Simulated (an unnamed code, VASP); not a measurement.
CoO: VASP beside the unnamed code

The input POSCAR:

```
CoO
1.0
    4.2599872200      0.0000000000      0.0000000000
    0.0000000000      4.2599872200      0.0000000000
    0.0000000000      0.0000000000     14.1299576100
Co O
4 4
Direct
    0.0000000000      0.0000000000      0.4246280000
    0.5000000000      0.5000000000      0.4246280000
    0.5000000000      0.0000000000      0.5753720000
    0.0000000000      0.5000000000      0.5753720000
    0.5000000000      0.0000000000      0.4246280000
    0.0000000000      0.5000000000      0.4246280000
    0.0000000000      0.0000000000      0.5753720000
    0.5000000000      0.5000000000      0.5753720000
```

The input INCAR.step1:

```
PREC     = Accurate       # precision mode
ENCUT    = 580            # plane-wave cutoff, eV
ISMEAR   = -1             # smearing method
SIGMA    = 0.1            # smearing width, eV
LREAL    = F              # projectors in reciprocal space
LASPH    = T              # aspherical terms in the spheres
NELM     = 200            # most SCF steps
ISPIN    = 2              # spin polarisation
MAGMOM   = 3 -3 3 -3 0 0 0 0 # initial moments
LMAXMIX  = 4              # l up to which the mixer works
NBANDS   = 44             # bands
GGA      = PE             # functional
ALGO     = Normal         # electronic algorithm
EDIFF    = 1E-5           # SCF threshold, eV
LWAVE    = T              # write WAVECAR
LCHARG   = F              # write CHGCAR
GGA_COMPAT= F            
NELMDL   = -8
```

INCAR.step2

```
PREC     = Accurate       # precision mode
ENCUT    = 580            # plane-wave cutoff, eV
EDIFF    = 1E-6           # SCF threshold, eV
ISMEAR   = -1             # smearing method
SIGMA    = 0.1            # smearing width, eV
LREAL    = F              # projectors in reciprocal space
LASPH    = T              # aspherical terms in the spheres
NELM     = 200            # most SCF steps
ALGO     = Normal         # electronic algorithm
ISIF     = 2              # what is computed and relaxed
LWAVE    = F              # write WAVECAR
LCHARG   = F              # write CHGCAR
ISPIN    = 2              # spin polarisation
MAGMOM   = 3 -3 3 -3 0 0 0 0 # initial moments
LORBIT   = 11             # projections on sites
LMAXMIX  = 4              # l up to which the mixer works
METAGGA  = R2SCAN         # meta-GGA
LMIXTAU  = T            
NBANDS   = 44             # bands
ISTART   = 1            
GGA_COMPAT= F
```

The input KPOINTS:

```
Automatic mesh
0
Gamma
  3 3 1
```

Input for the unnamed code:

```yaml
crystal:
  lattice:
    - [4.25998722, 0.0, 0.0]
    - [0.0, 4.25998722, 0.0]
    - [0.0, 0.0, 14.12995761]
  atoms:
    - { symbol: Co, position: [0, 0, 0.424628], spin: 3 }
    - { symbol: O, position: [0.5, 0, 0.424628] }
    - { symbol: Co, position: [0.5, 0.5, 0.424628], spin: -3 }
    - { symbol: O, position: [0.0, 0.5, 0.424628] }
    - { symbol: Co, position: [0.5, 0, 0.575372], spin: 3 }
    - { symbol: O, position: [0.0, 0, 0.575372] }
    - { symbol: Co, position: [0.0, 0.5, 0.575372], spin: -3 }
    - { symbol: O, position: [0.5, 0.5, 0.575372] }
kpoints:
  mp_grid: { grid: [3, 3, 1], shift: [0, 0, 0] }
hamiltonian:
  xc: r2scan
  pseudopotentials: { kind: nc }
magnetization:
  spin_polarized: true
scf:
  occupations: { method: fermi_dirac, width: "0.1 eV" }
```

Alike in both runs: task single point; functional r2SCAN; k mesh 3 × 3 × 1; collinear spin.

```csv
,VASP,unnamed code
version,VASP 6.6.1,unnamed-code development build ahead of 0.2.0
potentials or method,"VASP PAW PBE potentials, release 64 (Co, O), cutoff 580 eV","plane waves, scalar-relativistic"
occupations,"fermi-dirac, width 0.1 eV",fermi-dirac
```

```tsv
	VASP	unnamed code	unnamed code less VASP
net moment per atom (μB)	0.00	0.00	0.000
size of the moment on the site where the two differ most (μB)	2.67	2.55	-0.116
```

VASP's potentials were made for PBE, not for r2SCAN. Site moments also hang on the region over which each program counts them. The unnamed code's warnings: lower free energy seen, stability check not made.

The k mesh is coarse, so the values compare programs but aren't converged.
